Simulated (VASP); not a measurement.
# Se (P6/mmm) in VASP: further runs

Runs on Se. Level: PBE. Tasks: single point, relaxation of cell and atoms.

Program: VASP 6.6.1. These are calculated values, not measurements. Logs are shortened: lines on timing, memory, paths and dates and some standing lists are left out, and cuts for length are marked.

**1. The cell of the first run**

It takes space group P6/mmm (No. 191, hexagonal). The conventional cell has a = 5.634 Å, b = 5.634 Å, c = 2.825 Å, α = 90.00°, β = 90.00°, γ = 120.00°. Se (site symmetry mmm) has 6 Se at 2.82 Å within 3.7 Å.

The cell was generated, and may not be a known phase.

**2. Single point, PBE**

Input file INCAR:

```
PREC = Accurate
ENCUT = 520
EDIFF = 1E-6
ISMEAR = 0
SIGMA = 0.1
LREAL = False
LASPH = True
NELM = 80
ALGO = Normal
ISIF = 2
LWAVE = False
LCHARG = True
GGA = PE
LELF = True
LVHAR = True
NBANDS = 16
```

Input file KPOINTS:

```
regular mesh
0
Gamma
  12 12 16
```

Input file POSCAR:

```
Se
1.0
    5.6340564680      0.0000000000      0.0000000000
   -2.8170282340      4.8792360276      0.0000000000
    0.0000000000      0.0000000000      2.8246418291
Se
3
Direct
    0.5000000000      0.0000000000      0.5000000000
    0.0000000000      0.5000000000      0.5000000000
    0.5000000000      0.5000000000      0.5000000000
```

Potentials or basis: VASP PAW PBE potentials, release 64 (Se).

On the command line:

```console
$ cat potpaw_PBE.64/Se/POTCAR > POTCAR
$ mpirun -np 1 vasp_std > vasp.out
```

OUTCAR:

```text
PREC = Accurate
   ENCUT = 520
   EDIFF = 1E-6
   ISMEAR = 0
   LREAL = False
   LASPH = True
   NELM = 80
   ISIF = 2
   GGA = PE

 ion  position               nearest neighbor table
   1  0.500  0.000  0.500-
   2  0.000  0.500  0.500-
   3  0.500  0.500  0.500-

  LATTYP: Found a hexagonal cell.
 ALAT       =     5.6340564680
 C/A-ratio  =     0.5013513523

  Lattice vectors:

 A1 = (   5.6340564680,   0.0000000000,   0.0000000000)
 A2 = (  -2.8170282340,   4.8792360276,   0.0000000000)
 A3 = (   0.0000000000,   0.0000000000,   2.8246418291)

Analysis of symmetry for initial positions (statically):
=====================================================================
 Subroutine PRICEL returns:
 Original cell was already a primitive cell.

 Routine SETGRP: Setting up the symmetry group for a
 hexagonal supercell.

 Subroutine GETGRP returns: Found 24 space group operations
 (whereof 24 operations were pure point group operations)
 out of a pool of 24 trial point group operations.

The static configuration has the point symmetry D_6h.

Analysis of symmetry for dynamics (positions and initial velocities):
=====================================================================
 Subroutine PRICEL returns:
 Original cell was already a primitive cell.

 Routine SETGRP: Setting up the symmetry group for a
 hexagonal supercell.

 Subroutine GETGRP returns: Found 24 space group operations
 (whereof 24 operations were pure point group operations)
 out of a pool of 24 trial point group operations.

The dynamic configuration has the point symmetry D_6h.

 Subroutine INISYM returns: Found 24 space group operations
 (whereof 24 operations are pure point group operations),
 and found     1 'primitive' translations

----------------------------------------------------------------------------------------

                                     Primitive cell

  volume of cell :      77.6491

  direct lattice vectors                    reciprocal lattice vectors
     5.634056468  0.000000000  0.000000000     0.177492009  0.102475059  0.000000000
    -2.817028234  4.879236028  0.000000000     0.000000000  0.204950118  0.000000000
     0.000000000  0.000000000  2.824641829     0.000000000  0.000000000  0.354027187

  length of vectors
[... 76 lines left out ...]
   ISTART =      0    job   : 0-new  1-cont  2-samecut
   ICHARG =      2    charge: 1-file 2-atom 10-const
   ISPIN  =      1    spin polarized calculation?
   LNONCOLLINEAR =      F non collinear calculations
   LSORBIT =      F    spin-orbit coupling
   LASPH  =      T    aspherical Exc in radial PAW
   ENCUT  =  520.0 eV  38.22 Ry    6.18 a.u.  10.48 10.48  5.25*2*pi/ulx,y,z
   NELM   =     80;   NELMIN=  2; NELMDL= -5     # of ELM steps
   EDIFF  = 0.1E-05   stopping-criterion for ELM
   LREAL  =      F    real-space projection
   EDIFFG = 0.1E-04   stopping-criterion for IOM
   NSW    =      0    number of steps for IOM
   IBRION =     -1    ionic relax: 0-MD 1-quasi-New 2-CG
   NFREE  =      0    steps in history (QN), initial steepest desc. (CG)
   ISIF   =      2    stress and relaxation
   ISYM   =      2    0-nonsym 1-usesym 2-fastsym
   POTIM  = 0.5000    time-step for ionic-motion
   TEBEG  =    0.0;   TEEND  =   0.0 temperature during run
   PSTRESS=    0.0 pullay stress
   NELECT =      18.0000    total number of electrons
   NUPDOWN=      -1.0000    fix difference up-down
   EMIN   =  10.00;   EMAX   =-10.00  energy-range for DOS
   EFERMI =   0.00;   METHOD = LEGACY
   ISMEAR =     0;   SIGMA  =   0.10  broadening in eV -4-tet -1-fermi 0-gaus
   EFERMI_NEDOS =   21; number of points for ismear=-14 and -15
   IALGO  =     38    algorithm
   IMIX   =      4    mixing-type and parameters
     AMIX     =   0.40;   BMIX     =  1.00
     AMIX_MAG =   1.60;   BMIX_MAG =  1.00
  volume/ion in A,a.u.               =      25.88       174.67
  Fermi-wavevector in a.u.,A,eV,Ry     =   1.005665  1.900432 13.760429  1.011363
  Thomas-Fermi vector in A             =   2.138359
   LORBIT       =      0    0 simple, 1 ext, 2 COOP (PROOUT), +10 PAW based schemes
   GGA     = PE    functional components
   LHFCALC =     F    Hartree Fock is set to
   AEXX    =    0.0000 exact exchange contribution
   IVDW    =     0    specifies the selected vdW correction
   LEPSILON=     F    determine dielectric tensor
   LRPA    =     F    only Hartree local field effects (RPA)
 non-spin polarized calculation
 Gauss-broadening in eV      SIGMA  =   0.10
  energy-cutoff  :      520.00
  volume of cell :       77.65
 maximum number of plane-waves:      2112
 NGX is ok and might be reduce to    42

 number of electron      18.0000000 magnetization

 Free energy of the ion-electron system (eV)
  ---------------------------------------------------
  ext. energy  EPLUGINS =         0.00000000
  ---------------------------------------------------
  free energy    TOTEN  =        -9.85086413 eV

  energy without entropy =       -9.84350242  energy(sigma->0) =       -9.84718328

 E-fermi :   3.3900     XC(G=0):  -9.0235

 val. band max:        3.3897656511   @ k =   0.3333   0.3333   0.0625
 cond. band min:       3.4043105193   @ k =   0.4167   0.0000   0.5000
 fundamental gap:      0.0145448682
 Fermi energy:         3.3899640630

 k-point     1 :       0.0000    0.0000    0.0000
  band No.  band energies     occupation
      1     -12.5340      2.00000
      2      -9.5340      2.00000
      3      -9.5340      2.00000
      4      -4.1071      2.00000
      5      -1.5543      2.00000
      6      -1.5543      2.00000
[... 433 lines left out ...]
      3      -9.5470      2.00000
      4      -2.7835      2.00000
      5      -0.9629      2.00000
      6      -0.3546      2.00000
[... 8 lines left out ...]
     15      12.5041      0.00000
     16      12.8149      0.00000

 [... further k-points ...]
[... 5 lines left out ...]
  --------------------------------------------------------------------------------------
  -------------------------------------------------------------------------------------
  Total        0.0175409      0.0175409      0.0019769      0.0000000      0.0000000      0.0000000
  in kB        0.3619316      0.3619316      0.0407911      0.0000000      0.0000000      0.0000000
  external PRESSURE =       0.2548848 kB  Pullay stress =       0.0000000 kB

 VOLUME and BASIS-vectors are now :
 -----------------------------------------------------------------------------
  energy-cutoff  :      520.00
  volume of cell :       77.65
      direct lattice vectors                 reciprocal lattice vectors
     5.634056468  0.000000000  0.000000000     0.177492009  0.102475059  0.000000000
    -2.817028234  4.879236028  0.000000000     0.000000000  0.204950118  0.000000000
     0.000000000  0.000000000  2.824641829     0.000000000  0.000000000  0.354027187

 POSITION                                       TOTAL-FORCE (eV/Angst)
 -----------------------------------------------------------------------------------
      2.81703      0.00000      1.41232         0.000000      0.000000      0.000000
     -1.40851      2.43962      1.41232         0.000000      0.000000      0.000000
      1.40851      2.43962      1.41232         0.000000      0.000000      0.000000
 -----------------------------------------------------------------------------------
    total drift:                               -0.000000     -0.000000     -0.000000

  FREE ENERGIE OF THE ION-ELECTRON SYSTEM (eV)
  ---------------------------------------------------
  free  energy   TOTEN  =        -9.8508641299 eV

  energy  without entropy=       -9.8435024213  energy(sigma->0) =       -9.84718328
```

OSZICAR:

```text
N       E                     dE             d eps       ncg     rms          rms(c)
DAV:   1     0.891280226756E+02    0.89128E+02   -0.74183E+03  5472   0.949E+02
DAV:   2    -0.404989373101E+01   -0.93178E+02   -0.87433E+02  7624   0.157E+02
DAV:   3    -0.979651401523E+01   -0.57466E+01   -0.57129E+01  6312   0.452E+01
DAV:   4    -0.984563495182E+01   -0.49121E-01   -0.49107E-01  7360   0.475E+00
DAV:   5    -0.984604080640E+01   -0.40585E-03   -0.40585E-03  6552   0.423E-01    0.622E+00
DAV:   6    -0.984633987835E+01   -0.29907E-03   -0.10457E-02  6968   0.557E-01    0.372E+00
DAV:   7    -0.985099191512E+01   -0.46520E-02   -0.16019E-02  6608   0.736E-01    0.115E-01
DAV:   8    -0.985080734787E+01    0.18457E-03   -0.16617E-03  6512   0.210E-01    0.270E-02
DAV:   9    -0.985084480634E+01   -0.37458E-04   -0.35574E-05  7000   0.357E-02    0.134E-02
DAV:  10    -0.985086243855E+01   -0.17632E-04   -0.12806E-05  6016   0.217E-02    0.237E-03
DAV:  11    -0.985086372854E+01   -0.12900E-05   -0.16355E-06  6304   0.743E-03    0.179E-03
DAV:  12    -0.985086412987E+01   -0.40133E-06   -0.29540E-07  4848   0.378E-03
   1 F= -.98508641E+01 E0= -.98471833E+01  d E =-.736171E-02
```

Run time: 1.7 min. Hardware: 1 thread of Intel Xeon 6975P-C (Granite Rapids), shared host; peak memory 0.3 GiB.

Results:

- Free energy: -9.8509 eV
- Pressure: 0.0 GPa
- Band gap on the k mesh: zero (bands 9 and 10 overlap by 4.02 eV)

Levels at points of the mesh, in eV from the Fermi level:
| k point | band 5 | band 6 | band 7 | band 8 | band 9 | band 10 | band 11 | band 12 | band 13 | band 14 |
| --- | --- | --- | --- | --- | --- | --- | --- | --- | --- | --- |
| (0.00, 0.00, 0.00) | -4.94 | -4.94 | 1.27 | 1.50 | 2.35 | 2.35 | 3.02 | 3.52 | 3.52 | 7.94 |
| (0.50, 0.00, 0.00) | -3.00 | -2.79 | -2.62 | -2.35 | 2.07 | 2.11 | 2.70 | 3.49 | 6.24 | 7.04 |
| (0.00, 0.00, 0.50) | -5.71 | -4.14 | -4.14 | -3.10 | -3.10 | 2.68 | 3.02 | 3.72 | 3.72 | 5.22 |
| (0.50, 0.00, 0.50) | -5.33 | -4.21 | -4.13 | -1.09 | -1.06 | -0.79 | -0.65 | 3.47 | 4.12 | 6.47 |

**3. Relaxation of cell and atoms, PBE**

This run uses another cell than the first one, of 25.94 Å³/atom.

Input file INCAR:

```
  ALGO = Normal
  EDIFF = 1E-6
  EDIFFG = -0.01
  ENCUT = 600
  GGA = PE
  IBRION = 2
  ISIF = 3
  ISMEAR = 0
  LASPH = True
  LCHARG = False
  LREAL = False
  LWAVE = False
  NELM = 80
  NSW = 100
  PREC = Accurate
  SIGMA = 0.1
```

Input file KPOINTS:

```
k-points
0
Gamma
  12 12 16
```

Input file POSCAR:

```
Se
1.0
    5.6037747095      0.0000000000      0.0000000000
   -2.8018873548      4.8530112555      0.0000000000
    0.0000000000      0.0000000000      2.8612195463
Se
3
Direct
    0.5000000000      0.0000000000      0.5000000000
    0.0000000000      0.5000000000      0.5000000000
    0.5000000000      0.5000000000      0.5000000000
```

Potentials or basis: VASP PAW PBE potentials, release 64 (Se).

On the command line:

```console
$ cat potpaw_PBE.64/Se/POTCAR > POTCAR
$ mpirun -np 1 vasp_std > vasp.out
```

It took 4.5 min on 1 thread of Intel Xeon 6975P-C (Granite Rapids), shared host; peak memory 0.36 GiB.

The run converged. Its results:

| Item | Value |
| --- | --- |
| Free energy | -9.8509 eV |
| Relaxed volume | 25.90 Å³/atom |
| Relaxed cell | a = 5.636 Å, b = 5.636 Å, c = 2.824 Å, α = 90.00°, β = 90.00°, γ = 120.00° |
| Space group after relaxing (to 0.1 Å) | P6/mmm (No. 191) |
| Energy gained by relaxing | 0.5 meV/atom |
| Ionic steps | 8 |
| Pressure after relaxing | 0.0 GPa |
| Band gap on the k mesh | zero (bands 9 and 10 overlap by 4.01 eV) |

Step by step:
```
step  energy change (eV)  largest force (eV/Å)  pressure (GPa)  volume (Å³)
   1              0.0000                0.0000           -0.12        77.81
   2             -0.0007                0.0000            0.05        77.59
   3             -0.0010                0.0000            0.23        77.37
   4             -0.0014                0.0000            0.10        77.54
   5             -0.0016                0.0000           -0.13        77.86
   6             -0.0016                0.0000           -0.08        77.78
   7             -0.0016                0.0000           -0.06        77.75
   8             -0.0016                0.0000           -0.01        77.70
```

Final structure:
```cif
data_structure
_symmetry_space_group_name_H-M 'P 1'
_symmetry_Int_Tables_number 1
_cell_length_a 5.6363
_cell_length_b 5.6363
_cell_length_c 2.8242
_cell_angle_alpha 90.000
_cell_angle_beta 90.000
_cell_angle_gamma 120.000
_cell_volume 77.70
loop_
_atom_site_label
_atom_site_type_symbol
_atom_site_fract_x
_atom_site_fract_y
_atom_site_fract_z
_atom_site_occupancy
Se1 Se 0.50000 0.00000 0.50000 1
Se2 Se 0.00000 0.50000 0.50000 1
Se3 Se 0.50000 0.50000 0.50000 1
```

Levels at points of the mesh, in eV from the Fermi level:
```csv
k point,band 6,band 7,band 8,band 9,band 10,band 11,band 12,band 13
"(0.00, 0.00, 0.00)",-4.94,1.26,1.51,2.34,2.34,3.02,3.52,3.52
"(0.50, 0.00, 0.00)",-2.79,-2.62,-2.35,2.07,2.10,2.70,3.50,6.24
"(0.00, 0.00, 0.50)",-4.15,-4.15,-3.09,-3.09,2.68,3.03,3.71,3.71
"(0.50, 0.00, 0.50)",-4.21,-4.13,-1.09,-1.06,-0.79,-0.65,3.46,4.13
```
